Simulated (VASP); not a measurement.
# Sb (Im-3m) in VASP: further runs

Runs on Sb. Level: PBE. Tasks: single point, relaxation of cell and atoms.

Program: VASP 6.6.1. These are calculated values, not measurements. Logs are shortened: lines on timing, memory, paths and dates and some standing lists are left out, and cuts for length are marked.

## Step 1: The cell of the first run

The structure is cubic, space group Im-3m (No. 229). The conventional cell has a = 3.792 Å, b = 3.792 Å, c = 3.792 Å, α = 90.00°, β = 90.00°, γ = 90.00°. Sb (site symmetry m-3m) has 14 Sb at 3.28 to 3.79 Å within 4.3 Å.

This isn't the form of Sb at room conditions, which is rhombohedral.

## Step 2: Single point, PBE

Contents of INCAR:

```
SYSTEM = Sb
ALGO = Normal
EDIFF = 1E-7
ENCUT = 520
GGA = PE
ISIF = 2
ISMEAR = 0
LASPH = .True.
LCHARG = .False.
LREAL = .False.
LWAVE = .False.
NBANDS = 8
NELM = 60
PREC = Accurate
SIGMA = 0.1
```

Contents of KPOINTS:

```
k-points
0
Gamma
  16 16 16
  0 0 0
```

Contents of POSCAR:

```
Sb
1.0
   -1.8957535199      1.8957535199      1.8957535199
    1.8957535199     -1.8957535199      1.8957535199
    1.8957535199      1.8957535199     -1.8957535199
Sb
1
Direct
    0.0000000000      0.0000000000      0.0000000000
```

Potentials or basis: VASP PAW PBE potentials, release 64 (Sb).

On the command line:

```bash
> cat potpaw_PBE.64/Sb/POTCAR > POTCAR
> mpirun -np 1 vasp_std > vasp.out
```

OUTCAR:

```text
SYSTEM = Sb
   EDIFF = 1E-7
   ENCUT = 520
   GGA = PE
   ISIF = 2
   ISMEAR = 0
   LASPH = .True.
   LREAL = .False.
   NELM = 60
   PREC = Accurate

 ion  position               nearest neighbor table
   1  0.000  0.000  0.000-

  LATTYP: Found a body centered cubic cell.
 ALAT       =     3.7915070398

  Lattice vectors:

 A1 = (  -1.8957535199,   1.8957535199,   1.8957535199)
 A2 = (   1.8957535199,  -1.8957535199,   1.8957535199)
 A3 = (   1.8957535199,   1.8957535199,  -1.8957535199)

Analysis of symmetry for initial positions (statically):
=====================================================================
 Subroutine PRICEL returns:
 Original cell was already a primitive cell.

 Routine SETGRP: Setting up the symmetry group for a
 body centered cubic supercell.

 Subroutine GETGRP returns: Found 48 space group operations
 (whereof 48 operations were pure point group operations)
 out of a pool of 48 trial point group operations.

The static configuration has the point symmetry O_h .

Analysis of symmetry for dynamics (positions and initial velocities):
=====================================================================
 Subroutine PRICEL returns:
 Original cell was already a primitive cell.

 Routine SETGRP: Setting up the symmetry group for a
 body centered cubic supercell.

 Subroutine GETGRP returns: Found 48 space group operations
 (whereof 48 operations were pure point group operations)
 out of a pool of 48 trial point group operations.

The dynamic configuration has the point symmetry O_h .

 Subroutine INISYM returns: Found 48 space group operations
 (whereof 48 operations are pure point group operations),
 and found     1 'primitive' translations

----------------------------------------------------------------------------------------

                                     Primitive cell

  volume of cell :      27.2525

  direct lattice vectors                    reciprocal lattice vectors
    -1.895753520  1.895753520  1.895753520     0.000000000  0.263747367  0.263747367
     1.895753520 -1.895753520  1.895753520     0.263747367  0.000000000  0.263747367
     1.895753520  1.895753520 -1.895753520     0.263747367  0.263747367  0.000000000

  length of vectors
     3.283541415  3.283541415  3.283541415     0.372995104  0.372995104  0.372995104

  position of ions in fractional coordinates (direct lattice)
     0.000000000  0.000000000  0.000000000

  ion indices of the primitive-cell ions
   primitive index   ion index
                 1           1

----------------------------------------------------------------------------------------

 KPOINTS: k-points

Automatic generation of k-mesh.
 Grid dimensions read from file:
 generate k-points for:   16   16   16

 Generating k-lattice:

  Cartesian coordinates                     Fractional coordinates (reciprocal lattice)
     0.000000000  0.016484210  0.016484210     0.062500000  0.000000000  0.000000000
     0.016484210  0.000000000  0.016484210     0.000000000  0.062500000  0.000000000
     0.016484210  0.016484210  0.000000000     0.000000000  0.000000000  0.062500000

  Length of vectors
     0.023312194  0.023312194  0.023312194

  Shift w.r.t. Gamma in fractional coordinates (k-lattice)
     0.000000000  0.000000000  0.000000000

 Subroutine IBZKPT returns following result:
 ===========================================

 Found    145 irreducible k-points:

 Following reciprocal coordinates:
            Coordinates               Weight
  0.000000  0.000000  0.000000      1.000000
  0.062500  0.000000  0.000000     12.000000
  0.125000  0.000000  0.000000     12.000000
  0.187500  0.000000  0.000000     12.000000
  0.250000  0.000000  0.000000     12.000000
  0.312500  0.000000  0.000000     12.000000
[... 16 lines left out ...]
  0.187500  0.187500  0.000000     24.000000
  0.250000  0.187500  0.000000     48.000000
 [... further k-points ...]
   k-points           NKPTS =    145   k-points in BZ     NKDIM =    145   number of bands    NBANDS=      8
   number of dos      NEDOS =    301   number of ions     NIONS =      1
   total plane-waves  NPLWV =  13824
   dimension x,y,z NGX =    24 NGY =   24 NGZ =   24
   dimension x,y,z NGXF=    48 NGYF=   48 NGZF=   48
   ions per type =               1
   NGX,Y,Z   is equivalent  to a cutoff of  12.15, 12.15, 12.15 a.u.
   NGXF,Y,Z  is equivalent  to a cutoff of  24.30, 24.30, 24.30 a.u.
 SYSTEM =  Sb
   PREC   = accura    normal or accurate (medium, high low for compatibility)
   ISTART =      0    job   : 0-new  1-cont  2-samecut
   ICHARG =      2    charge: 1-file 2-atom 10-const
   ISPIN  =      1    spin polarized calculation?
   LNONCOLLINEAR =      F non collinear calculations
   LSORBIT =      F    spin-orbit coupling
   LASPH  =      T    aspherical Exc in radial PAW
   ENCUT  =  520.0 eV  38.22 Ry    6.18 a.u.   6.11  6.11  6.11*2*pi/ulx,y,z
   NELM   =     60;   NELMIN=  2; NELMDL= -5     # of ELM steps
   EDIFF  = 0.1E-06   stopping-criterion for ELM
   LREAL  =      F    real-space projection
   EDIFFG = 0.1E-05   stopping-criterion for IOM
   NSW    =      0    number of steps for IOM
   IBRION =     -1    ionic relax: 0-MD 1-quasi-New 2-CG
   NFREE  =      0    steps in history (QN), initial steepest desc. (CG)
   ISIF   =      2    stress and relaxation
   ISYM   =      2    0-nonsym 1-usesym 2-fastsym
   POTIM  = 0.5000    time-step for ionic-motion
   TEBEG  =    0.0;   TEEND  =   0.0 temperature during run
   PSTRESS=    0.0 pullay stress
   NELECT =       5.0000    total number of electrons
   NUPDOWN=      -1.0000    fix difference up-down
   EMIN   =  10.00;   EMAX   =-10.00  energy-range for DOS
   EFERMI =   0.00;   METHOD = LEGACY
   ISMEAR =     0;   SIGMA  =   0.10  broadening in eV -4-tet -1-fermi 0-gaus
   EFERMI_NEDOS =   21; number of points for ismear=-14 and -15
   IALGO  =     38    algorithm
   IMIX   =      4    mixing-type and parameters
     AMIX     =   0.40;   BMIX     =  1.00
     AMIX_MAG =   1.60;   BMIX_MAG =  1.00
  volume/ion in A,a.u.               =      27.25       183.91
  Fermi-wavevector in a.u.,A,eV,Ry     =   0.930243  1.757904 11.773823  0.865352
  Thomas-Fermi vector in A             =   2.056610
   LORBIT       =      0    0 simple, 1 ext, 2 COOP (PROOUT), +10 PAW based schemes
   GGA     = PE    functional components
   LHFCALC =     F    Hartree Fock is set to
   AEXX    =    0.0000 exact exchange contribution
   IVDW    =     0    specifies the selected vdW correction
   LEPSILON=     F    determine dielectric tensor
   LRPA    =     F    only Hartree local field effects (RPA)
 non-spin polarized calculation
 Gauss-broadening in eV      SIGMA  =   0.10
  energy-cutoff  :      520.00
  volume of cell :       27.25
 maximum number of plane-waves:       746
   NGX = 13   NGY = 13   NGZ = 13

 number of electron       5.0000000 magnetization

 Free energy of the ion-electron system (eV)
  ---------------------------------------------------
  ext. energy  EPLUGINS =         0.00000000
  ---------------------------------------------------
  free energy    TOTEN  =        -3.90858228 eV

  energy without entropy =       -3.90482081  energy(sigma->0) =       -3.90670154

 E-fermi :   8.2334     XC(G=0): -10.1769

 val. band max:        8.2310516160   @ k =   0.3125   0.1250   0.0625
 cond. band min:       8.2601644863   @ k =   0.1875   0.1875   0.0625
 fundamental gap:      0.0291128704
 Fermi energy:         8.2334018351

 k-point     1 :       0.0000    0.0000    0.0000
  band No.  band energies     occupation
      1      -4.4554      2.00000
      2      13.6870      0.00000
      3      13.6870      0.00000
      4      13.6870      0.00000
      5      18.7923      0.00000
      6      18.7923      0.00000
      7      18.7923      0.00000
      8      20.0782      0.00000

 k-point     2 :       0.0625    0.0000    0.0000
  band No.  band energies     occupation
      1      -4.3746      2.00000
      2      13.0390      0.00000
      3      13.4174      0.00000
      4      13.6200      0.00000
      5      18.2615      0.00000
      6      18.2878      0.00000
      7      19.1535      0.00000
      8      19.6500      0.00000

 k-point     3 :       0.1250    0.0000    0.0000
  band No.  band energies     occupation
      1      -4.1326      2.00000
      2      11.5391      0.00000
      3      12.7843      0.00000
      4      13.4261      0.00000
      5      17.3308      0.00000
      6      17.4879      0.00000
      7      19.3152      0.00000
      8      19.8530      0.00000

 k-point     4 :       0.1875    0.0000    0.0000
  band No.  band energies     occupation
      1      -3.7320      2.00000
      2       9.7440      0.00000
      3      12.0454      0.00000
      4      13.1345      0.00000
      5      16.4900      0.00000
      6      16.7962      0.00000
      7      19.2868      0.00000
      8      20.1568      0.00000

 k-point     5 :       0.2500    0.0000    0.0000
  band No.  band energies     occupation
      1      -3.1783      2.00000
      2       7.9154      1.99999
      3      11.3460      0.00000
      4      12.7982      0.00000
      5      15.8181      0.00000
      6      16.2230      0.00000
      7      19.5467      0.00000
      8      20.5732      0.00000
[... 177 lines left out ...]
 k-point    22 :       0.4375    0.1250    0.0000
  band No.  band energies     occupation
      1      -0.3168      2.00000
      2       3.0421      2.00000
      3       8.4811      0.00046
      4      11.1504      0.00000
      5      15.4431      0.00000
      6      17.3667      0.00000
      7      20.8238      0.00000
      8      21.6273      0.00000

 k-point    23 :       0.1875    0.1875    0.0000
  band No.  band energies     occupation
      1      -2.3308      2.00000
      2       6.7428      2.00000
      3       8.8694      0.00000
      4      11.6339      0.00000
      5      16.4648      0.00000
      6      17.4095      0.00000
      7      20.0573      0.00000
      8      21.0930      0.00000

 k-point    24 :       0.2500    0.1875    0.0000
  band No.  band energies     occupation
      1      -1.6014      2.00000
      2       5.5389      2.00000
      3       7.9653      1.99985
      4      11.2777      0.00000
      5      16.3445      0.00000
      6      17.7481      0.00000
      7      20.1645      0.00000
      8      22.1163      0.00000

 [... further k-points ...]
[... 5 lines left out ...]
  --------------------------------------------------------------------------------------
  -------------------------------------------------------------------------------------
  Total       -0.0169137     -0.0169137     -0.0169137      0.0000000      0.0000000      0.0000000
  in kB       -0.9943611     -0.9943611     -0.9943611      0.0000000      0.0000000      0.0000000
  external PRESSURE =      -0.9943611 kB  Pullay stress =       0.0000000 kB

 VOLUME and BASIS-vectors are now :
 -----------------------------------------------------------------------------
  energy-cutoff  :      520.00
  volume of cell :       27.25
      direct lattice vectors                 reciprocal lattice vectors
    -1.895753520  1.895753520  1.895753520     0.000000000  0.263747367  0.263747367
     1.895753520 -1.895753520  1.895753520     0.263747367  0.000000000  0.263747367
     1.895753520  1.895753520 -1.895753520     0.263747367  0.263747367  0.000000000

 POSITION                                       TOTAL-FORCE (eV/Angst)
 -----------------------------------------------------------------------------------
      0.00000      0.00000      0.00000        -0.000000      0.000000     -0.000000
 -----------------------------------------------------------------------------------
    total drift:                                0.000000      0.000000      0.000000

  FREE ENERGIE OF THE ION-ELECTRON SYSTEM (eV)
  ---------------------------------------------------
  free  energy   TOTEN  =        -3.9085822762 eV

  energy  without entropy=       -3.9048208094  energy(sigma->0) =       -3.90670154
```

Wall time 12 s (1 thread of Intel Xeon Platinum 8488C (Sapphire Rapids), shared host); peak memory 0.15 GiB.

What came out:

| Item | Value |
| --- | --- |
| Free energy | -3.9086 eV |
| Pressure | -0.1 GPa |
| Band gap on the k mesh | zero (an odd number of electrons rules out a gap without spin polarisation) |

Levels at points of the mesh, in eV from the Fermi level:
```tsv
k point	band 1	band 2	band 3	band 4	band 5	band 6	band 7
(0.00, 0.00, 0.00)	-12.69	5.45	5.45	5.45	10.56	10.56	10.56
(0.50, 0.00, 0.00)	-8.73	-5.45	1.72	3.76	6.44	6.97	13.73
(0.50, 0.50, 0.50)	-5.59	-1.91	-1.91	-1.91	3.06	3.06	17.52
```

Caveat: spin-orbit coupling is left out, which moves the levels of the heavy elements.

## Step 3: Relaxation of cell and atoms, PBE

This run uses another cell than the first one, of 27.34 Å³/atom.

Contents of INCAR:

```
SYSTEM = Sb
PREC = Accurate
ENCUT = 600
EDIFF = 1E-6
ISMEAR = 0
SIGMA = 0.1
LREAL = .False.
LASPH = .True.
NELM = 80
ALGO = Normal
ISIF = 3
LWAVE = .False.
LCHARG = .False.
GGA = PE
IBRION = 2
NSW = 80
EDIFFG = -0.01
```

Contents of KPOINTS:

```
regular mesh
0
Gamma
  16 16 16
  0 0 0
```

Contents of POSCAR:

```
Sb
1.0
   -1.8977248055      1.8977248055      1.8977248055
    1.8977248055     -1.8977248055      1.8977248055
    1.8977248055      1.8977248055     -1.8977248055
Sb
1
Direct
    0.0000000000      0.0000000000      0.0000000000
```

Potentials or basis: VASP PAW PBE potentials, release 64 (Sb).

On the command line:

```bash
> cat potpaw_PBE.64/Sb/POTCAR > POTCAR
> mpirun -np 1 vasp_std > vasp.out
```

Wall time 34 s (1 thread of Intel Xeon Platinum 8488C (Sapphire Rapids), shared host); peak memory 0.18 GiB.

It converged, with:

```
Free energy                           : -3.9086 eV
Relaxed volume                        : 27.20 Å³/atom
Relaxed cell                          : a = 3.282 Å, b = 3.282 Å, c = 3.282 Å, α = 109.47°, β = 109.47°, γ = 109.47°
Space group after relaxing (to 0.1 Å) : Im-3m (No. 229)
Energy gained by relaxing             : 0.1 meV/atom
Ionic steps                           : 3
Pressure after relaxing               : 0.0 GPa
Band gap on the k mesh                : zero (an odd number of electrons rules out a gap without spin polarisation)
```

The path:
| step | energy change (eV) | largest force (eV/Å) | pressure (GPa) | volume (Å³) |
| --- | --- | --- | --- | --- |
| 1 | 0.0000 | 0.0000 | -0.28 | 27.34 |
| 2 | -0.0001 | 0.0000 | 0.12 | 27.15 |
| 3 | -0.0001 | 0.0000 | 0.00 | 27.20 |

Final structure:
```yaml
crystal:
  lattice:
    - [-1.89463, 1.89463, 1.89463]
    - [1.89463, -1.89463, 1.89463]
    - [1.89463, 1.89463, -1.89463]
  atoms:
    - { symbol: Sb, position: [0.00000, 0.00000, 0.00000] }
```

Levels at points of the mesh, in eV from the Fermi level:
```
           k point  band 1  band 2  band 3  band 4  band 5  band 6
(0.00, 0.00, 0.00)  -12.70    5.47    5.47    5.47   10.57   10.57
(0.50, 0.00, 0.00)   -8.73   -5.46    1.72    3.76    6.44    6.97
(0.50, 0.50, 0.50)   -5.58   -1.91   -1.91   -1.91    3.05    3.05
```

Caveat: spin-orbit coupling is left out, which moves the levels of the heavy elements.
